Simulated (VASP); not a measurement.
# AlN (P6_3mc) in VASP: a series of runs

AlN is run at these levels: LDA; tasks: single point.

Program: VASP 6.6.1. These are calculated values, not measurements. Logs are shortened: lines on timing, memory, paths and dates and some standing lists are left out, and cuts for length are marked.

## Step 1: The cell of the first run

Symmetry: P6_3mc, No. 186, hexagonal system. The conventional cell has a = 3.111 Å, b = 3.111 Å, c = 4.978 Å, α = 90.00°, β = 90.00°, γ = 120.00°. Within 2.5 Å of Al (site symmetry 3m) lie 4 N at 1.89 to 1.92 Å. N (site symmetry 3m) has 4 Al at 1.89 to 1.92 Å within 2.5 Å.

## Step 2: Single point, LDA

File INCAR:

```
SYSTEM = AlN
ALGO     = Normal         ! electronic algorithm
EDIFF    = 1E-6           ! SCF threshold, eV
ENCUT    = 600            ! plane-wave cutoff, eV
GGA      = CA             ! functional
GGA_COMPAT= .FALSE.      
ISIF     = 2              ! what is computed and relaxed
ISMEAR   = 0              ! smearing method
LASPH    = .TRUE.         ! aspherical terms in the spheres
LCHARG   = .FALSE.        ! write CHGCAR
LREAL    = .FALSE.        ! projectors in reciprocal space
LWAVE    = .FALSE.        ! write WAVECAR
NBANDS   = 16             ! bands
NELM     = 120            ! most SCF steps
PREC     = Accurate       ! precision mode
SIGMA    = 0.1            ! smearing width, eV
```

File KPOINTS:

```
k-points
0
G
  6 6 4
  0 0 0
```

File POSCAR:

```
AlN
1.0
    3.1110021516      0.0000000000      0.0000000000
   -1.5555010758      2.6942068945      0.0000000000
    0.0000000000      0.0000000000      4.9780000000
Al N
2 2
Direct
    0.3333333333      0.6666666667      0.0000000000
    0.6666666667      0.3333333333      0.5000000000
    0.3333333333      0.6666666667      0.3850000000
    0.6666666667      0.3333333333      0.8850000000
```

Potentials or basis: VASP PAW LDA potentials, release 64 (Al, N).

Run with:

```
cat potpaw_LDA.64/Al/POTCAR potpaw_LDA.64/N/POTCAR > POTCAR
mpirun -np 1 vasp_std > vasp.out
```

OUTCAR:

```text
SYSTEM = AlN
   EDIFF = 1E-6
   ENCUT = 600
   GGA = CA
   ISIF = 2
   ISMEAR = 0
   LASPH = .TRUE.
   LREAL = .FALSE.
   NELM = 120
   PREC = Accurate

 ion  position               nearest neighbor table
   1  0.333  0.667  0.000-   4 1.89   4 1.89   4 1.89   3 1.92   2 3.07   2 3.07   2 3.07   2 3.07
                             2 3.07   2 3.07
   2  0.667  0.333  0.500-   3 1.89   3 1.89   3 1.89   4 1.92   1 3.07   1 3.07   1 3.07   1 3.07
                             1 3.07   1 3.07
   3  0.333  0.667  0.385-   2 1.89   2 1.89   2 1.89   1 1.92
   4  0.667  0.333  0.885-   1 1.89   1 1.89   1 1.89   2 1.92

  LATTYP: Found a hexagonal cell.
 ALAT       =     3.1110021516
 C/A-ratio  =     1.6001274694

  Lattice vectors:

 A1 = (   3.1110021516,   0.0000000000,   0.0000000000)
 A2 = (  -1.5555010758,   2.6942068945,   0.0000000000)
 A3 = (   0.0000000000,   0.0000000000,   4.9780000000)

Analysis of symmetry for initial positions (statically):
=====================================================================
 Subroutine PRICEL returns:
 Original cell was already a primitive cell.

 Routine SETGRP: Setting up the symmetry group for a
 hexagonal supercell.

 Subroutine GETGRP returns: Found 12 space group operations
 (whereof  6 operations were pure point group operations)
 out of a pool of 24 trial point group operations.

The static configuration has the point symmetry C_3v.
 The point group associated with its full space group is C_6v.

Analysis of symmetry for dynamics (positions and initial velocities):
=====================================================================
 Subroutine PRICEL returns:
 Original cell was already a primitive cell.

 Routine SETGRP: Setting up the symmetry group for a
 hexagonal supercell.

 Subroutine GETGRP returns: Found 12 space group operations
 (whereof  6 operations were pure point group operations)
 out of a pool of 24 trial point group operations.

The dynamic configuration has the point symmetry C_3v.
 The point group associated with its full space group is C_6v.

 Subroutine INISYM returns: Found 12 space group operations
 (whereof  6 operations are pure point group operations),
 and found     1 'primitive' translations

----------------------------------------------------------------------------------------

                                     Primitive cell

  volume of cell :      41.7240

[... 90 lines left out ...]
   EDIFFG = 0.1E-04   stopping-criterion for IOM
   NSW    =      0    number of steps for IOM
   IBRION =     -1    ionic relax: 0-MD 1-quasi-New 2-CG
   NFREE  =      0    steps in history (QN), initial steepest desc. (CG)
   ISIF   =      2    stress and relaxation
   ISYM   =      2    0-nonsym 1-usesym 2-fastsym
   POTIM  = 0.5000    time-step for ionic-motion
   TEBEG  =    0.0;   TEEND  =   0.0 temperature during run
   PSTRESS=    0.0 pullay stress
   NELECT =      16.0000    total number of electrons
   NUPDOWN=      -1.0000    fix difference up-down
   EMIN   =  10.00;   EMAX   =-10.00  energy-range for DOS
   EFERMI =   0.00;   METHOD = LEGACY
   ISMEAR =     0;   SIGMA  =   0.10  broadening in eV -4-tet -1-fermi 0-gaus
   EFERMI_NEDOS =   21; number of points for ismear=-14 and -15
   IALGO  =     38    algorithm
   IMIX   =      4    mixing-type and parameters
     AMIX     =   0.40;   BMIX     =  1.00
     AMIX_MAG =   1.60;   BMIX_MAG =  1.00
  volume/ion in A,a.u.               =      10.43        70.39
  Fermi-wavevector in a.u.,A,eV,Ry     =   1.189377  2.247596 19.247033  1.414617
  Thomas-Fermi vector in A             =   2.325485
   LORBIT       =      0    0 simple, 1 ext, 2 COOP (PROOUT), +10 PAW based schemes
   GGA     = CA    functional components
   LHFCALC =     F    Hartree Fock is set to
   AEXX    =    0.0000 exact exchange contribution
   IVDW    =     0    specifies the selected vdW correction
   LEPSILON=     F    determine dielectric tensor
   LRPA    =     F    only Hartree local field effects (RPA)
 non-spin polarized calculation
 Gauss-broadening in eV      SIGMA  =   0.10
  energy-cutoff  :      600.00
  volume of cell :       41.72
 maximum number of plane-waves:      1412
 NGX is ok and might be reduce to    28

 number of electron      16.0000001 magnetization

 Free energy of the ion-electron system (eV)
  ---------------------------------------------------
  ext. energy  EPLUGINS =         0.00000000
  ---------------------------------------------------
  free energy    TOTEN  =       -32.82969254 eV

  energy without entropy =      -32.82969254  energy(sigma->0) =      -32.82969254

 E-fermi :   6.4343     XC(G=0): -11.2498

 val. band max:        5.9561946224   @ k =   0.0000   0.0000   0.0000
 cond. band min:      10.1425680559   @ k =   0.0000   0.0000   0.0000
 fundamental gap:      4.1863734335
 Fermi energy:         6.4342717571

 k-point     1 :       0.0000    0.0000    0.0000
  band No.  band energies     occupation
      1      -9.1360      2.00000
      2      -6.9116      2.00000
      3      -0.1323      2.00000
      4       5.0057      2.00000
      5       5.0057      2.00000
      6       5.6631      2.00000
[... 376 lines left out ...]
      3       1.0114      2.00000
      4       1.0114      2.00000
      5       1.9750      2.00000
      6       1.9750      2.00000
[... 8 lines left out ...]
     15      19.5262      0.00000
     16      19.5262      0.00000

------------------------ aborting loop because EDIFF is reached ----------------------------------------

  FORCE on cell =-STRESS in cart. coord.  units (eV):
  Direction    XX          YY          ZZ          XY          YZ          ZX
  --------------------------------------------------------------------------------------
  -------------------------------------------------------------------------------------
  Total       -0.8782032     -0.8782032     -1.2936864      0.0000000      0.0000000     -0.0000000
  in kB      -33.7224754    -33.7224754    -49.6767799      0.0000000      0.0000000     -0.0000000
  external PRESSURE =     -39.0405769 kB  Pullay stress =       0.0000000 kB

 VOLUME and BASIS-vectors are now :
 -----------------------------------------------------------------------------
  energy-cutoff  :      600.00
  volume of cell :       41.72
      direct lattice vectors                 reciprocal lattice vectors
     3.111002152  0.000000000  0.000000000     0.321439829  0.185583372  0.000000000
    -1.555501076  2.694206895  0.000000000     0.000000000  0.371166744  0.000000000
     0.000000000  0.000000000  4.978000000     0.000000000  0.000000000  0.200883889

 POSITION                                       TOTAL-FORCE (eV/Angst)
 -----------------------------------------------------------------------------------
     -0.00000      1.79614      0.00000        -0.000000      0.000000      0.185204
      1.55550      0.89807      2.48900         0.000000     -0.000000      0.185204
     -0.00000      1.79614      1.91653         0.000000      0.000000     -0.185204
      1.55550      0.89807      4.40553        -0.000000      0.000000     -0.185204
 -----------------------------------------------------------------------------------
    total drift:                               -0.000000      0.000000      0.000642

  FREE ENERGIE OF THE ION-ELECTRON SYSTEM (eV)
  ---------------------------------------------------
  free  energy   TOTEN  =       -32.8296925382 eV

  energy  without entropy=      -32.8296925382  energy(sigma->0) =      -32.82969254
```

Wall time 16 s (1 thread of Intel Xeon 8259CL, shared host); peak memory 0.15 GiB.

What came out:

- Free energy: -32.8297 eV
- Pressure: -3.9 GPa
- Largest force: 0.185 eV/Å
- Band gap on the k mesh: 4.19 eV

Forces on the atoms (eV/Å):
```
Al   0.000  0.000  0.185
Al   0.000  0.000  0.185
N    0.000  0.000 -0.185
N    0.000  0.000 -0.185
```

Stress tensor (GPa, compression positive):
```
-3.37  0.00  0.00
 0.00 -3.37  0.00
 0.00  0.00 -4.97
```

Caveat: the cell stands under tension.

## Step 3: Single point, LDA

This run uses another cell than the first one, of 9.48 Å³/atom.

File INCAR:

```
SYSTEM = AlN
ALGO = Normal
EDIFF = 1E-7
ENCUT = 520
ISIF = 2
ISMEAR = 0
LASPH = .True.
LCHARG = .False.
LREAL = .False.
LWAVE = .False.
NBANDS = 16
NELM = 60
PREC = Accurate
SIGMA = 0.01
```

File KPOINTS:

```
k-points
0
Gamma
  12 12 6
  0 0 0
```

File POSCAR:

```
AlN
1.0
    3.0196822448      0.0000000000      0.0000000000
   -1.5098411224      2.6151215353      0.0000000000
    0.0000000000      0.0000000000      4.8008455430
Al N
2 2
Direct
    0.3333333333      0.6666666667      0.0005228727
    0.6666666667      0.3333333333      0.5005228727
    0.3333333333      0.6666666667      0.3844771273
    0.6666666667      0.3333333333      0.8844771273
```

Potentials or basis: VASP PAW LDA potentials, release 64 (Al, N).

Run with:

```
cat potpaw_LDA.64/Al/POTCAR potpaw_LDA.64/N/POTCAR > POTCAR
mpirun -np 1 vasp_std > vasp.out
```

Wall time 33 s (1 thread of AMD EPYC 7R13 (Zen 3), shared host); peak memory 0.13 GiB.

The run converged. Its results:

| Property | Result |
| --- | --- |
| Free energy | -32.6698 eV |
| Pressure | 19.0 GPa |
| Band gap on the k mesh | 4.91 eV (least direct gap 5.06 eV) |

Levels at points of the mesh, in eV from the valence-band top:
| k point | band 4 | band 5 | band 6 | band 7 | band 8 | band 9 | band 10 | band 11 | band 12 | band 13 |
| --- | --- | --- | --- | --- | --- | --- | --- | --- | --- | --- |
| (0.00, 0.00, 0.00) | -1.02 | -1.02 | -0.33 | -0.33 | 0.00 | 5.06 | 7.28 | 11.28 | 11.51 | 11.51 |
| (0.50, 0.00, 0.00) | -4.47 | -3.66 | -2.35 | -1.99 | -0.79 | 5.88 | 5.90 | 8.86 | 10.79 | 11.20 |
| (0.00, 0.00, 0.50) | -3.51 | -0.69 | -0.69 | -0.69 | -0.69 | 7.20 | 7.20 | 10.92 | 10.92 | 11.85 |
| (0.50, 0.00, 0.50) | -6.11 | -1.66 | -1.66 | -1.49 | -1.49 | 5.48 | 5.48 | 9.61 | 9.61 | 12.78 |

Caveat: the cell stands under pressure. A k mesh can miss the band edges.
